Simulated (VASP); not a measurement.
# LiReB (Fddd) in VASP: single point with r2SCAN

Aim: the single point of LiReB with r2SCAN.

Program: VASP 6.6.1. These are calculated values, not measurements. Logs are shortened: lines on timing, memory, paths and dates and some standing lists are left out, and cuts for length are marked.

## 1. The cell of the first run

The structure is orthorhombic, space group Fddd (No. 70). The conventional cell has a = 6.085 Å, b = 9.107 Å, c = 10.412 Å, α = 90.00°, β = 90.00°, γ = 90.00°. Li (site symmetry -1) has 4 B at 2.35 to 2.67 Å and 4 Re at 2.55 to 2.87 Å and 4 Li at 2.74 to 3.01 Å within 3.1 Å. Re (site symmetry 2) has 4 B at 2.06 to 2.12 Å and 4 Li at 2.55 to 2.87 Å and 3 Re at 2.74 to 2.76 Å within 2.9 Å. B (site symmetry 2) has 4 Re at 2.06 to 2.12 Å and 4 Li at 2.35 to 2.67 Å within 2.7 Å.

## 2. Single point, r2SCAN

File POSCAR:

```
LiReB
1.0
    0.0000000000      4.5534665800      3.0422763500
    0.0000000000     -4.5534665800      3.0422763500
    5.2060934000      0.0000000000     -3.0422763500
Li Re B
4 4 4
Direct
    0.5000000000      0.5000000000      0.0000000000
    0.0000000000      0.5000000000      0.5000000000
    0.0000000000      0.5000000000      0.0000000000
    0.0000000000      0.0000000000      0.5000000000
    0.5073400000      0.2573400000      0.5146800000
    0.2426600000      0.9926600000      0.9853200000
    0.4926600000      0.7426600000      0.4853200000
    0.7573400000      0.0073400000      0.0146800000
    0.1980000000      0.3020000000      0.2500000000
    0.5520000000      0.9480000000      0.2500000000
    0.8020000000      0.6980000000      0.7500000000
    0.4480000000      0.0520000000      0.7500000000
```

File INCAR.step1:

```
PREC = Accurate
ENCUT = 520
ISMEAR = -1
SIGMA = 0.1
LREAL = False
LASPH = True
NELM = 100
NBANDS = 38
GGA = PE
ALGO = Normal
EDIFF = 1E-4
LWAVE = True
LCHARG = False
```

File INCAR.step2:

```
PREC = Accurate
ENCUT = 520
EDIFF = 1E-6
ISMEAR = -1
SIGMA = 0.1
LREAL = False
LASPH = True
NELM = 100
ALGO = Normal
ISIF = 2
LWAVE = False
LCHARG = False
METAGGA = R2SCAN
LMIXTAU = True
NBANDS = 38
ISTART = 1
```

File KPOINTS:

```
regular mesh
0
Gamma
  6 6 6
```

Potentials or basis: VASP PAW PBE potentials, release 64 (Li_sv, Re, B).

Started as:

```sh
> cat potpaw_PBE.64/Li_sv/POTCAR potpaw_PBE.64/Re/POTCAR potpaw_PBE.64/B/POTCAR > POTCAR
> cp INCAR.step1 INCAR
> mpirun -np 1 vasp_std > vasp.out
> cp INCAR.step2 INCAR
> mpirun -np 1 vasp_std > vasp.out
```

OUTCAR:

```text
PREC = Accurate
   ENCUT = 520
   EDIFF = 1E-6
   ISMEAR = -1
   LREAL = False
   LASPH = True
   NELM = 100
   ISIF = 2
   METAGGA = R2SCAN
   ISTART = 1

 ion  position               nearest neighbor table
   1  0.500  0.500  0.000-  10 2.35  12 2.35   8 2.55   6 2.55   7 2.87   5 2.87
   2  0.000  0.500  0.500-   9 2.35  11 2.35   5 2.55   7 2.55   6 2.87   8 2.87
   3  0.000  0.500  0.000-   9 2.35  11 2.35   6 2.55   8 2.55   7 2.87   5 2.87
   4  0.000  0.000  0.500-  10 2.35  12 2.35   5 2.55   7 2.55   8 2.87   6 2.87
   5  0.507  0.257  0.515-  11 2.06  12 2.06   9 2.12  10 2.12   2 2.55   4 2.55   7 2.74   7 2.74
                             6 2.76   1 2.87   3 2.87
   6  0.243  0.993  0.985-  11 2.06  12 2.06   9 2.12  10 2.12   1 2.55   3 2.55   8 2.74   8 2.74
                             5 2.76   4 2.87   2 2.87
   7  0.493  0.743  0.485-   9 2.06  10 2.06  11 2.12  12 2.12   4 2.55   2 2.55   5 2.74   5 2.74
                             8 2.76   3 2.87   1 2.87
   8  0.757  0.007  0.015-   9 2.06  10 2.06  11 2.12  12 2.12   3 2.55   1 2.55   6 2.74   6 2.74
                             7 2.76   2 2.87   4 2.87
   9  0.198  0.302  0.250-   7 2.06   8 2.06   5 2.12   6 2.12   2 2.35   3 2.35
  10  0.552  0.948  0.250-   7 2.06   8 2.06   5 2.12   6 2.12   1 2.35   4 2.35
  11  0.802  0.698  0.750-   5 2.06   6 2.06   7 2.12   8 2.12   2 2.35   3 2.35
  12  0.448  0.052  0.750-   5 2.06   6 2.06   7 2.12   8 2.12   1 2.35   4 2.35

  LATTYP: Found a face centered orthorhombic cell.
 ALAT       =     6.0845527000
 B/A-ratio  =     1.4967300982
 C/A-ratio  =     1.7112493413

  Lattice vectors:

 A1 = (   5.2060934000,  -4.5534665800,   0.0000000000)
 A2 = (   5.2060934000,   0.0000000000,   3.0422763500)
 A3 = (   0.0000000000,  -4.5534665800,   3.0422763500)

Analysis of symmetry for initial positions (statically):
=====================================================================
 Subroutine PRICEL returns:
 Original cell was already a primitive cell.

 Routine SETGRP: Setting up the symmetry group for a
 face centered orthorhombic supercell.

 Subroutine GETGRP returns: Found  8 space group operations
 (whereof  2 operations were pure point group operations)
 out of a pool of  8 trial point group operations.

The static configuration has the point symmetry S_2 .
 The point group associated with its full space group is D_2h.

Analysis of symmetry for dynamics (positions and initial velocities):
=====================================================================
 Subroutine PRICEL returns:
 Original cell was already a primitive cell.

 Routine SETGRP: Setting up the symmetry group for a
 face centered orthorhombic supercell.

 Subroutine GETGRP returns: Found  8 space group operations
 (whereof  2 operations were pure point group operations)
 out of a pool of  8 trial point group operations.

The dynamic configuration has the point symmetry S_2 .
 The point group associated with its full space group is D_2h.

 Subroutine INISYM returns: Found  8 space group operations
 (whereof  2 operations are pure point group operations),
 and found     1 'primitive' translations

----------------------------------------------------------------------------------------

                                     Primitive cell

  volume of cell :     144.2390

  direct lattice vectors                    reciprocal lattice vectors
     0.000000000  4.553466580  3.042276350     0.096041304  0.109806450  0.164350619
     0.000000000 -4.553466580  3.042276350     0.096041304 -0.109806450  0.164350619
     5.206093400  0.000000000 -3.042276350     0.192082608  0.000000000  0.000000000

  length of vectors
     5.476267277  5.476267277  6.029830336     0.219755579  0.219755579  0.192082608

  position of ions in fractional coordinates (direct lattice)
     0.500000000  0.500000000  0.000000000
     0.000000000  0.500000000  0.500000000
     0.000000000  0.500000000  0.000000000
     0.000000000  0.000000000  0.500000000
     0.507340000  0.257340000  0.514680000
     0.242660000  0.992660000  0.985320000
     0.492660000  0.742660000  0.485320000
     0.757340000  0.007340000  0.014680000
     0.198000000  0.302000000  0.250000000
     0.552000000  0.948000000  0.250000000
     0.802000000  0.698000000  0.750000000
     0.448000000  0.052000000  0.750000000

  ion indices of the primitive-cell ions
   primitive index   ion index
                 1           1
                 2           2
                 3           3
                 4           4
                 5           5
                 6           6
                 7           7
                 8           8
                 9           9
                10          10
                11          11
                12          12

----------------------------------------------------------------------------------------

 KPOINTS: regular mesh

Automatic generation of k-mesh.
 Grid dimensions read from file:
 generate k-points for:    6    6    6

 Generating k-lattice:

  Cartesian coordinates                     Fractional coordinates (reciprocal lattice)
     0.016006884  0.018301075  0.027391770     0.166666667  0.000000000  0.000000000
     0.016006884 -0.018301075  0.027391770     0.000000000  0.166666667  0.000000000
     0.032013768  0.000000000  0.000000000     0.000000000  0.000000000  0.166666667

  Length of vectors
     0.036625930  0.036625930  0.032013768

  Shift w.r.t. Gamma in fractional coordinates (k-lattice)
     0.000000000  0.000000000  0.000000000

 Subroutine IBZKPT returns following result:
 ===========================================

 Found     46 irreducible k-points:

 Following reciprocal coordinates:
            Coordinates               Weight
  0.000000  0.000000  0.000000      1.000000
  0.166667 -0.000000 -0.000000      8.000000
  0.333333  0.000000  0.000000      8.000000
  0.500000 -0.000000  0.000000      4.000000
  0.166667  0.166667 -0.000000      4.000000
  0.333333  0.166667  0.000000      8.000000
[... 16 lines left out ...]
  0.333333  0.333333  0.166667      2.000000
 -0.333333  0.333333  0.166667      4.000000
 [... further k-points ...]
   k-points           NKPTS =     46   k-points in BZ     NKDIM =     46   number of bands    NBANDS=     38
   number of dos      NEDOS =    301   number of ions     NIONS =     12
   total plane-waves  NPLWV =  84672
   dimension x,y,z NGX =    42 NGY =   42 NGZ =   48
   dimension x,y,z NGXF=    84 NGYF=   84 NGZF=   96
   ions per type =               4   4   4
   NGX,Y,Z   is equivalent  to a cutoff of  12.75, 12.75, 13.23 a.u.
   NGXF,Y,Z  is equivalent  to a cutoff of  25.50, 25.50, 26.47 a.u.
 SYSTEM =  unknown system
   PREC   = accura    normal or accurate (medium, high low for compatibility)
   ISTART =      1    job   : 0-new  1-cont  2-samecut
   ICHARG =      0    charge: 1-file 2-atom 10-const
   ISPIN  =      1    spin polarized calculation?
   LNONCOLLINEAR =      F non collinear calculations
   LSORBIT =      F    spin-orbit coupling
   LASPH  =      T    aspherical Exc in radial PAW
   ENCUT  =  520.0 eV  38.22 Ry    6.18 a.u.  10.18 10.18 11.21*2*pi/ulx,y,z
   NELM   =    100;   NELMIN=  2; NELMDL=  0     # of ELM steps
   EDIFF  = 0.1E-05   stopping-criterion for ELM
   LREAL  =      F    real-space projection
   EDIFFG = 0.1E-04   stopping-criterion for IOM
   NSW    =      0    number of steps for IOM
   IBRION =     -1    ionic relax: 0-MD 1-quasi-New 2-CG
   NFREE  =      0    steps in history (QN), initial steepest desc. (CG)
   ISIF   =      2    stress and relaxation
   ISYM   =      2    0-nonsym 1-usesym 2-fastsym
   POTIM  = 0.5000    time-step for ionic-motion
   TEBEG  =    0.0;   TEEND  =   0.0 temperature during run
   PSTRESS=    0.0 pullay stress
   NELECT =      52.0000    total number of electrons
   NUPDOWN=      -1.0000    fix difference up-down
   EMIN   =  10.00;   EMAX   =-10.00  energy-range for DOS
   EFERMI =   0.00;   METHOD = LEGACY
   ISMEAR =    -1;   SIGMA  =   0.10  broadening in eV -4-tet -1-fermi 0-gaus
   EFERMI_NEDOS =   21; number of points for ismear=-14 and -15
   IALGO  =     38    algorithm
   IMIX   =      4    mixing-type and parameters
     AMIX     =   0.40;   BMIX     =  1.00
     AMIX_MAG =   1.60;   BMIX_MAG =  1.00
  volume/ion in A,a.u.               =      12.02        81.11
  Fermi-wavevector in a.u.,A,eV,Ry     =   1.165150  2.201813 18.470910  1.357574
  Thomas-Fermi vector in A             =   2.301679
   LORBIT       =      0    0 simple, 1 ext, 2 COOP (PROOUT), +10 PAW based schemes
   METAGGA = R2SCAN    functional components
   LHFCALC =     F    Hartree Fock is set to
   AEXX    =    0.0000 exact exchange contribution
   IVDW    =     0    specifies the selected vdW correction
   LEPSILON=     F    determine dielectric tensor
   LRPA    =     F    only Hartree local field effects (RPA)
 non-spin polarized calculation
  energy-cutoff  :      520.00
  volume of cell :      144.24
 maximum number of plane-waves:      3909
 NGX is ok and might be reduce to    42

 number of electron      52.0000005 magnetization

 Free energy of the ion-electron system (eV)
  ---------------------------------------------------
  ext. energy  EPLUGINS =         0.00000000
  ---------------------------------------------------
  free energy    TOTEN  =      -247.20477654 eV

  energy without entropy =     -246.91893640  energy(sigma->0) =     -247.06185647

 E-fermi :   4.7141     XC(G=0): -11.7798

 val. band max:        4.7043864140   @ k =   0.3333   0.0000   0.0000
 cond. band min:       4.7143131106   @ k =  -0.3333   0.1667  -0.0000
 fundamental gap:      0.0099266965
 Fermi energy:         4.7140504142

 k-point     1 :       0.0000    0.0000    0.0000
  band No.  band energies     occupation
      1     -42.3730      2.00000
      2     -42.3632      2.00000
      3     -42.3500      2.00000
      4     -42.3437      2.00000
      5      -6.0903      2.00000
      6      -3.5978      2.00000
[... 30 lines left out ...]
     37       9.6006      0.00000
     38      10.1377      0.00000

 k-point     2 :       0.1667   -0.0000   -0.0000
  band No.  band energies     occupation
      1     -42.3719      2.00000
      2     -42.3626      2.00000
      3     -42.3508      2.00000
      4     -42.3447      2.00000
      5      -5.9233      2.00000
      6      -3.6356      2.00000
[... 30 lines left out ...]
     37       9.8407      0.00000
     38      10.1802      0.00000

 k-point     3 :       0.3333    0.0000    0.0000
  band No.  band energies     occupation
      1     -42.3694      2.00000
      2     -42.3608      2.00000
      3     -42.3532      2.00000
      4     -42.3465      2.00000
      5      -5.5070      2.00000
      6      -3.7393      2.00000
[... 30 lines left out ...]
     37      10.1955      0.00000
[... 781 lines left out ...]
 k-point    23 :       0.3333    0.3333    0.1667
  band No.  band energies     occupation
      1     -42.3633      2.00000
      2     -42.3631      2.00000
      3     -42.3518      2.00000
      4     -42.3516      2.00000
      5      -4.4930      2.00000
      6      -4.4929      2.00000
[... 30 lines left out ...]
     37      10.2822      0.00000
     38      10.2823      0.00000

 k-point    24 :      -0.3333    0.3333    0.1667
  band No.  band energies     occupation
      1     -42.3667      2.00000
      2     -42.3589      2.00000
      3     -42.3553      2.00000
      4     -42.3490      2.00000
      5      -5.1833      2.00000
      6      -3.5237      2.00000
[... 30 lines left out ...]
     37      10.2664      0.00000
     38      10.8358      0.00000

 [... further k-points ...]

------------------------ aborting loop because EDIFF is reached ----------------------------------------

  FORCE on cell =-STRESS in cart. coord.  units (eV):
  Direction    XX          YY          ZZ          XY          YZ          ZX
  --------------------------------------------------------------------------------------
  -------------------------------------------------------------------------------------
  Total        8.9147557     10.8632025     18.5307506      0.0000000      0.0000000      0.0000000
  in kB       99.0232699    120.6662159    205.8357607      0.0000000      0.0000000      0.0000000
  external PRESSURE =     141.8417488 kB  Pullay stress =       0.0000000 kB

 VOLUME and BASIS-vectors are now :
 -----------------------------------------------------------------------------
  energy-cutoff  :      520.00
  volume of cell :      144.24
      direct lattice vectors                 reciprocal lattice vectors
     0.000000000  4.553466580  3.042276350     0.096041304  0.109806450  0.164350619
     0.000000000 -4.553466580  3.042276350     0.096041304 -0.109806450  0.164350619
     5.206093400  0.000000000 -3.042276350     0.192082608  0.000000000  0.000000000

 POSITION                                       TOTAL-FORCE (eV/Angst)
 -----------------------------------------------------------------------------------
      0.00000      0.00000      3.04228        -0.000000     -0.000000      0.000000
      2.60305     -2.27673      0.00000        -0.000000     -0.000000      0.000000
      0.00000     -2.27673      1.52114        -0.000000     -0.000000      0.000000
      2.60305      0.00000     -1.52114        -0.000000     -0.000000      0.000000
      2.67947      1.13837      0.76057        -0.532664     -0.000000      0.000000
      5.12967     -3.41510      0.76057         0.532664     -0.000000      0.000000
      2.52662     -1.13837      2.28171         0.532664     -0.000000      0.000000
      0.07643      3.41510      2.28171        -0.532664     -0.000000     -0.000000
      1.30152     -0.47356      0.76057        -0.000000     -1.126178     -0.000000
      1.30152     -1.80317      3.80285        -0.000000      1.126178     -0.000000
      3.90457      0.47356      2.28171        -0.000000      1.126178      0.000000
      3.90457      1.80317     -0.76057        -0.000000     -1.126178     -0.000000
 -----------------------------------------------------------------------------------
    total drift:                                0.000000     -0.000000     -0.000000

  FREE ENERGIE OF THE ION-ELECTRON SYSTEM (eV)
  ---------------------------------------------------
  free  energy   TOTEN  =      -247.2047765378 eV

  energy  without entropy=     -246.9189364047  energy(sigma->0) =     -247.06185647
```

Wall time 14 min (1 thread of Intel Xeon 6975P-C (Granite Rapids), shared host); peak memory 0.44 GiB.

What came out:

* Free energy: -247.2048 eV
* Largest force: 1.126 eV/Å
* Band gap on the k mesh: zero (bands 26 and 27 overlap by 0.67 eV)

Forces on the atoms (eV/Å):
```
Li   0.000  0.000  0.000
Li   0.000  0.000  0.000
Li   0.000  0.000  0.000
Li   0.000  0.000  0.000
Re  -0.533  0.000  0.000
Re   0.533  0.000  0.000
Re   0.533  0.000  0.000
Re  -0.533  0.000  0.000
B    0.000 -1.126  0.000
B    0.000  1.126  0.000
B    0.000  1.126  0.000
B    0.000 -1.126  0.000
```

Caveat: the cutoff is under 1.25 times the usual one of these potentials, so pressure, stress and relaxed cells hold a basis-set (Pulay) error; the PAW data sets were made with another functional, which shifts forces and pressure a little; spin-orbit coupling is left out, which moves the levels of the heavy elements.
